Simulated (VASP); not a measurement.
Write the native input for VASP 6.6.1 that does the following.

| Quantity | Value |
| --- | --- |
| Task | single point |
| Functional | PBE |
| Potentials or basis | VASP PAW PBE potentials, release 64 (Sn_d, Mn_pv) |
| Cutoff | 520 eV |
| k mesh | 10 × 10 × 10 |
| Occupations | gaussian, width 0.1 eV |
| Spin | no spin polarisation |
| Dipole correction | no |
| Further INCAR settings | ALGO = Fast; EDIFF = 1e-07; NBANDS = 36 |

The structure of MnSn3 lies in POSCAR:

```
MnSn3
1.0
    0.0000000000      3.6188635736      3.6188635736
    3.6188635736      0.0000000000      3.6188635736
    3.6188635736      3.6188635736      0.0000000000
Sn Mn
3 1
Direct
    0.2500000000      0.2500000000      0.2500000000
    0.7500000000      0.7500000000      0.7500000000
    0.5000000000      0.5000000000      0.5000000000
    0.0000000000      0.0000000000      0.0000000000
```

The input as run:

INCAR

```
PREC = Accurate
ENCUT = 520
EDIFF = 1E-7
ISMEAR = 0
SIGMA = 0.1
LREAL = False
LASPH = True
NELM = 60
ALGO = Fast
ISIF = 2
LWAVE = False
LCHARG = True
GGA = PE
LELF = True
LVHAR = True
NBANDS = 36
```

KPOINTS

```
regular mesh
0
Gamma
  10 10 10
```

Potentials or basis: VASP PAW PBE potentials, release 64 (Sn_d, Mn_pv).

Run with:

```sh
$ cat potpaw_PBE.64/Sn_d/POTCAR potpaw_PBE.64/Mn_pv/POTCAR > POTCAR
$ mpirun -np 1 vasp_std > vasp.out
```

Results of the run:

```yaml
Pressure: -4.7 GPa
Band_gap_on_the_k_mesh: zero (an odd number of electrons rules out a gap without spin polarisation)
```

Caveat: the cell stands under tension; spin-orbit coupling is left out, which moves the levels of the heavy elements; the run has no spin polarisation.

Run time: 4.7 min on 1 thread of AMD EPYC 9R14 (Zen 4), on a shared host, peak memory 0.29 GiB.
